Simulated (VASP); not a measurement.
# GdO (F-43m) in VASP: notebook

GdO is run at these levels: PBE; tasks: single point.

All numbers are computed with VASP 6.6.1; they aren't measurements. Logs are shortened: lines on timing, memory, paths and dates and some standing lists are left out, and cuts for length are marked.

## Step 1: The cell of the first run

The structure is cubic, space group F-43m (No. 216). Conventional cell: a = 5.290 Å, b = 5.290 Å, c = 5.290 Å, α = 90.00°, β = 90.00°, γ = 90.00°. Within 3.0 Å of Gd (site symmetry -43m) lie 4 O at 2.29 Å. O (site symmetry -43m) has 4 Gd at 2.29 Å within 3.0 Å.

## Step 2: Single point, PBE (18.50 Å³/atom)

File INCAR:

```
PREC = Accurate
ENCUT = 600
EDIFF = 1E-6
ISMEAR = -1
SIGMA = 0.03
LREAL = F
LASPH = T
NELM = 200
ALGO = Normal
ISIF = 2
LWAVE = F
LCHARG = F
GGA = PE
NBANDS = 19
GGA_COMPAT = F
LMAXMIX = 6
```

File KPOINTS:

```
regular mesh
0
Gamma
  12 12 12
```

File POSCAR:

```
GdO
1.0
    0.0000000000      2.6448824935      2.6448824935
    2.6448824935      0.0000000000      2.6448824935
    2.6448824935      2.6448824935      0.0000000000
Gd O
1 1
Direct
    0.0000000000      0.0000000000      0.0000000000
    0.2500000000      0.2500000000      0.2500000000
```

Potentials or basis: VASP PAW PBE potentials, release 64 (Gd, O).

On the command line:

```console
> cat potpaw_PBE.64/Gd/POTCAR potpaw_PBE.64/O/POTCAR > POTCAR
> mpirun -np 1 vasp_std > vasp.out
```

OUTCAR:

```text
PREC = Accurate
   ENCUT = 600
   EDIFF = 1E-6
   ISMEAR = -1
   LREAL = F
   LASPH = T
   NELM = 200
   ISIF = 2
   GGA = PE

 ion  position               nearest neighbor table
   1  0.000  0.000  0.000-   2 2.29   2 2.29   2 2.29   2 2.29
   2  0.250  0.250  0.250-   1 2.29   1 2.29   1 2.29   1 2.29

  LATTYP: Found a face centered cubic cell.
 ALAT       =     5.2897649870

  Lattice vectors:

 A1 = (   0.0000000000,   2.6448824935,   2.6448824935)
 A2 = (   2.6448824935,   0.0000000000,   2.6448824935)
 A3 = (   2.6448824935,   2.6448824935,   0.0000000000)

Analysis of symmetry for initial positions (statically):
=====================================================================
 Subroutine PRICEL returns:
 Original cell was already a primitive cell.

 Routine SETGRP: Setting up the symmetry group for a
 face centered cubic supercell.

 Subroutine GETGRP returns: Found 24 space group operations
 (whereof 24 operations were pure point group operations)
 out of a pool of 48 trial point group operations.

The static configuration has the point symmetry T_d .

Analysis of symmetry for dynamics (positions and initial velocities):
=====================================================================
 Subroutine PRICEL returns:
 Original cell was already a primitive cell.

 Routine SETGRP: Setting up the symmetry group for a
 face centered cubic supercell.

 Subroutine GETGRP returns: Found 24 space group operations
 (whereof 24 operations were pure point group operations)
 out of a pool of 48 trial point group operations.

The dynamic configuration has the point symmetry T_d .

 Subroutine INISYM returns: Found 24 space group operations
 (whereof 24 operations are pure point group operations),
 and found     1 'primitive' translations

----------------------------------------------------------------------------------------

                                     Primitive cell

  volume of cell :      37.0040

  direct lattice vectors                    reciprocal lattice vectors
     0.000000000  2.644882493  2.644882493    -0.189044315  0.189044315  0.189044315
     2.644882493  0.000000000  2.644882493     0.189044315 -0.189044315  0.189044315
     2.644882493  2.644882493  0.000000000     0.189044315  0.189044315 -0.189044315

  length of vectors
     3.740428693  3.740428693  3.740428693     0.327434359  0.327434359  0.327434359

  position of ions in fractional coordinates (direct lattice)
     0.000000000  0.000000000  0.000000000
     0.250000000  0.250000000  0.250000000

  ion indices of the primitive-cell ions
   primitive index   ion index
                 1           1
                 2           2

----------------------------------------------------------------------------------------

 KPOINTS: regular mesh

Automatic generation of k-mesh.
 Grid dimensions read from file:
 generate k-points for:   12   12   12

 Generating k-lattice:

  Cartesian coordinates                     Fractional coordinates (reciprocal lattice)
    -0.015753693  0.015753693  0.015753693     0.083333333  0.000000000  0.000000000
     0.015753693 -0.015753693  0.015753693     0.000000000  0.083333333  0.000000000
     0.015753693  0.015753693 -0.015753693     0.000000000  0.000000000  0.083333333

  Length of vectors
     0.027286197  0.027286197  0.027286197

  Shift w.r.t. Gamma in fractional coordinates (k-lattice)
     0.000000000  0.000000000  0.000000000

 Subroutine IBZKPT returns following result:
 ===========================================

 Found     72 irreducible k-points:

 Following reciprocal coordinates:
            Coordinates               Weight
  0.000000  0.000000  0.000000      1.000000
  0.083333  0.000000  0.000000      8.000000
  0.166667  0.000000  0.000000      8.000000
  0.250000  0.000000  0.000000      8.000000
  0.333333  0.000000  0.000000      8.000000
  0.416667  0.000000  0.000000      8.000000
[... 16 lines left out ...]
  0.500000  0.166667  0.000000     24.000000
 -0.416667  0.166667  0.000000     24.000000
 [... further k-points ...]
   k-points           NKPTS =     72   k-points in BZ     NKDIM =     72   number of bands    NBANDS=     19
   number of dos      NEDOS =    301   number of ions     NIONS =      2
   total plane-waves  NPLWV =  27000
   dimension x,y,z NGX =    30 NGY =   30 NGZ =   30
   dimension x,y,z NGXF=    60 NGYF=   60 NGZF=   60
   ions per type =               1   1
   NGX,Y,Z   is equivalent  to a cutoff of  13.33, 13.33, 13.33 a.u.
   NGXF,Y,Z  is equivalent  to a cutoff of  26.67, 26.67, 26.67 a.u.
 SYSTEM =  unknown system
   PREC   = accura    normal or accurate (medium, high low for compatibility)
   ISTART =      0    job   : 0-new  1-cont  2-samecut
   ICHARG =      2    charge: 1-file 2-atom 10-const
   ISPIN  =      1    spin polarized calculation?
   LNONCOLLINEAR =      F non collinear calculations
   LSORBIT =      F    spin-orbit coupling
   LASPH  =      T    aspherical Exc in radial PAW
   ENCUT  =  600.0 eV  44.10 Ry    6.64 a.u.   7.47  7.47  7.47*2*pi/ulx,y,z
   NELM   =    200;   NELMIN=  2; NELMDL= -5     # of ELM steps
   EDIFF  = 0.1E-05   stopping-criterion for ELM
   LREAL  =      F    real-space projection
   EDIFFG = 0.1E-04   stopping-criterion for IOM
   NSW    =      0    number of steps for IOM
   IBRION =     -1    ionic relax: 0-MD 1-quasi-New 2-CG
   NFREE  =      0    steps in history (QN), initial steepest desc. (CG)
   ISIF   =      2    stress and relaxation
   ISYM   =      2    0-nonsym 1-usesym 2-fastsym
   POTIM  = 0.5000    time-step for ionic-motion
   TEBEG  =    0.0;   TEEND  =   0.0 temperature during run
   PSTRESS=    0.0 pullay stress
   NELECT =      24.0000    total number of electrons
   NUPDOWN=      -1.0000    fix difference up-down
   EMIN   =  10.00;   EMAX   =-10.00  energy-range for DOS
   EFERMI =   0.00;   METHOD = LEGACY
   ISMEAR =    -1;   SIGMA  =   0.03  broadening in eV -4-tet -1-fermi 0-gaus
   EFERMI_NEDOS =   21; number of points for ismear=-14 and -15
   IALGO  =     38    algorithm
   IMIX   =      4    mixing-type and parameters
     AMIX     =   0.40;   BMIX     =  1.00
     AMIX_MAG =   1.60;   BMIX_MAG =  1.00
  volume/ion in A,a.u.               =      18.50       124.86
  Fermi-wavevector in a.u.,A,eV,Ry     =   1.417084  2.677900 27.322219  2.008126
  Thomas-Fermi vector in A             =   2.538351
   LORBIT       =      0    0 simple, 1 ext, 2 COOP (PROOUT), +10 PAW based schemes
   GGA     = PE    functional components
   LHFCALC =     F    Hartree Fock is set to
   AEXX    =    0.0000 exact exchange contribution
   IVDW    =     0    specifies the selected vdW correction
   LEPSILON=     F    determine dielectric tensor
   LRPA    =     F    only Hartree local field effects (RPA)
 non-spin polarized calculation
  energy-cutoff  :      600.00
  volume of cell :       37.00
 maximum number of plane-waves:      1258
 NGX is ok and might be reduce to    30

 number of electron      24.0000013 magnetization

 Free energy of the ion-electron system (eV)
  ---------------------------------------------------
  ext. energy  EPLUGINS =         0.00000000
  ---------------------------------------------------
  free energy    TOTEN  =       -14.95906429 eV

  energy without entropy =      -14.84751335  energy(sigma->0) =      -14.90328882

 E-fermi :   3.8301     XC(G=0): -10.3535

 val. band max:        3.8266216602   @ k =   0.5000   0.2500   0.0833
 cond. band min:       3.8315913640   @ k =  -0.4167   0.2500   0.0000
 fundamental gap:      0.0049697038
 Fermi energy:         3.8300730725

 k-point     1 :       0.0000    0.0000    0.0000
  band No.  band energies     occupation
      1     -38.3741      2.00000
      2     -16.1918      2.00000
      3     -16.1918      2.00000
      4     -16.1918      2.00000
      5     -15.3575      2.00000
      6      -1.5492      2.00000
[... 11 lines left out ...]
     18       8.1293      0.00000
     19      10.1480      0.00000

 k-point     2 :       0.0833    0.0000    0.0000
  band No.  band energies     occupation
      1     -38.3697      2.00000
      2     -16.4746      2.00000
      3     -16.2001      2.00000
      4     -16.2001      2.00000
      5     -15.0911      2.00000
      6      -1.5873      2.00000
[... 11 lines left out ...]
     18       7.9726      0.00000
     19       9.9857      0.00000

 k-point     3 :       0.1667    0.0000    0.0000
  band No.  band energies     occupation
      1     -38.3576      2.00000
      2     -16.9438      2.00000
      3     -16.2227      2.00000
      4     -16.2227      2.00000
      5     -14.6706      2.00000
      6      -1.6244      2.00000
[... 11 lines left out ...]
     18       7.7067      0.00000
     19       9.5548      0.00000

 k-point     4 :       0.2500    0.0000    0.0000
  band No.  band energies     occupation
      1     -38.3410      2.00000
      2     -17.3800      2.00000
      3     -16.2532      2.00000
      4     -16.2532      2.00000
      5     -14.3093      2.00000
      6      -1.5505      2.00000
[... 11 lines left out ...]
     18       7.5667      0.00000
     19       9.0899      0.00000

 k-point     5 :       0.3333    0.0000    0.0000
  band No.  band energies     occupation
      1     -38.3243      2.00000
      2     -17.7224      2.00000
      3     -16.2834      2.00000
      4     -16.2834      2.00000
      5     -14.0515      2.00000
      6      -1.3530      2.00000
[... 11 lines left out ...]
     18       7.6209      0.00000
     19       8.6728      0.00000
[... 334 lines left out ...]
      2     -17.6439      2.00000
      3     -16.3711      2.00000
      4     -16.3414      2.00000
      5     -13.9683      2.00000
      6      -1.7989      2.00000
[... 11 lines left out ...]
     18       8.5867      0.00000
     19       9.5741      0.00000

 k-point    22 :       0.4167    0.1667    0.0000
  band No.  band energies     occupation
      1     -38.3107      2.00000
      2     -17.8707      2.00000
      3     -16.4386      2.00000
      4     -16.3606      2.00000
      5     -13.7735      2.00000
      6      -1.6004      2.00000
[... 11 lines left out ...]
     18       8.4884      0.00000
     19       9.4509      0.00000

 k-point    23 :       0.5000    0.1667    0.0000
  band No.  band energies     occupation
      1     -38.3021      2.00000
      2     -17.9972      2.00000
      3     -16.4966      2.00000
      4     -16.3619      2.00000
      5     -13.6642      2.00000
      6      -1.3883      2.00000
[... 11 lines left out ...]
     18       8.1972      0.00000
     19       9.4570      0.00000

 k-point    24 :      -0.4167    0.1667    0.0000
  band No.  band energies     occupation
      1     -38.3010      2.00000
      2     -18.0098      2.00000
      3     -16.5269      2.00000
      4     -16.3449      2.00000
      5     -13.6484      2.00000
      6      -1.2543      2.00000
[... 11 lines left out ...]
     18       7.7336      0.00000
     19       9.4094      0.00000

 [... further k-points ...]
[... 5 lines left out ...]
  --------------------------------------------------------------------------------------
  -------------------------------------------------------------------------------------
  Total       -0.0247008     -0.0247008     -0.0247008     -0.0000000      0.0000000      0.0000000
  in kB       -1.0694788     -1.0694788     -1.0694788     -0.0000000      0.0000000      0.0000000
  external PRESSURE =      -1.0694788 kB  Pullay stress =       0.0000000 kB

 VOLUME and BASIS-vectors are now :
 -----------------------------------------------------------------------------
  energy-cutoff  :      600.00
  volume of cell :       37.00
      direct lattice vectors                 reciprocal lattice vectors
     0.000000000  2.644882493  2.644882493    -0.189044315  0.189044315  0.189044315
     2.644882493  0.000000000  2.644882493     0.189044315 -0.189044315  0.189044315
     2.644882493  2.644882493  0.000000000     0.189044315  0.189044315 -0.189044315

 POSITION                                       TOTAL-FORCE (eV/Angst)
 -----------------------------------------------------------------------------------
      0.00000      0.00000      0.00000         0.000000      0.000000      0.000000
      1.32244      1.32244      1.32244        -0.000000     -0.000000     -0.000000
 -----------------------------------------------------------------------------------
    total drift:                                0.000000      0.000000      0.000000

  FREE ENERGIE OF THE ION-ELECTRON SYSTEM (eV)
  ---------------------------------------------------
  free  energy   TOTEN  =       -14.9590642944 eV

  energy  without entropy=      -14.8475133453  energy(sigma->0) =      -14.90328882
```

Wall time 2.6 min (1 thread of Intel Xeon 8481C, shared host); peak memory 0.23 GiB.

Results:

| Quantity | Value |
| --- | --- |
| Free energy | -14.9591 eV |
| Pressure | -0.1 GPa |
| Band gap on the k mesh | zero (bands 12 and 13 overlap by 0.04 eV) |

Levels at points of the mesh, in eV from the Fermi level:
```
           k point  band 9  band 10  band 11  band 12  band 13  band 14  band 15  band 16
(0.00, 0.00, 0.00)   -1.62    -0.06    -0.06    -0.06     0.13     0.13     0.13     0.48
(0.50, 0.00, 0.00)   -0.41    -0.19     0.00     0.00     0.02     0.02     0.13     1.92
(0.50, 0.50, 0.00)   -0.24    -0.14    -0.05    -0.05    -0.05     0.16     0.16     0.86
```

Caveat: spin-orbit coupling is left out, which moves the levels of the heavy elements; the run has no spin polarisation; semilocal functionals describe open f shells poorly, which spoils levels, moments and volumes. Spin polarisation is off, so any magnetic state and its effect on volume and gap are missing.

## Step 3: Single point, PBE (17.32 Å³/atom)

This run uses another cell than the first one, of 17.32 Å³/atom.

File INCAR:

```
SYSTEM = GdO
ALGO = Normal ; EDIFF = 1E-6
ENCUT = 600 ; GGA = PE
GGA_COMPAT = .False. ; ISIF = 2
ISMEAR = -1 ; LASPH = .True.
LCHARG = .False. ; LMAXMIX = 6
LREAL = .False. ; LWAVE = .False.
NBANDS = 19 ; NELM = 200
PREC = Accurate ; SIGMA = 0.03
```

File KPOINTS:

```
k-points
0
Gamma
  12 12 12
  0 0 0
```

File POSCAR:

```
GdO
1.0
    0.0000000000      2.5873667228      2.5873667228
    2.5873667228      0.0000000000      2.5873667228
    2.5873667228      2.5873667228      0.0000000000
Gd O
1 1
Direct
    0.0000000000      0.0000000000      0.0000000000
    0.2500000000      0.2500000000      0.2500000000
```

Potentials or basis: VASP PAW PBE potentials, release 64 (Gd, O).

On the command line:

```console
> cat potpaw_PBE.64/Gd/POTCAR potpaw_PBE.64/O/POTCAR > POTCAR
> mpirun -np 1 vasp_std > vasp.out
```

Run time: 87 s. Hardware: 1 thread of Intel Xeon (Emerald Rapids), shared host; peak memory 0.23 GiB.

It converged, with:

```yaml
Free_energy: -14.9124 eV
Pressure: 6.4 GPa
Band_gap_on_the_k_mesh: zero (bands 12 and 13 overlap by 0.04 eV)
```

Levels at points of the mesh, in eV from the Fermi level:
| k point | band 9 | band 10 | band 11 | band 12 | band 13 | band 14 | band 15 | band 16 |
| --- | --- | --- | --- | --- | --- | --- | --- | --- |
| (0.00, 0.00, 0.00) | -1.62 | -0.07 | -0.07 | -0.07 | 0.14 | 0.14 | 0.14 | 0.65 |
| (0.50, 0.00, 0.00) | -0.42 | -0.20 | -0.01 | -0.01 | 0.03 | 0.03 | 0.15 | 2.07 |
| (0.50, 0.50, 0.00) | -0.23 | -0.15 | -0.07 | -0.05 | -0.05 | 0.18 | 0.18 | 0.94 |

Caveat: the cell stands under pressure; spin-orbit coupling is left out, which moves the levels of the heavy elements; the run has no spin polarisation; semilocal functionals describe open f shells poorly, which spoils levels, moments and volumes.
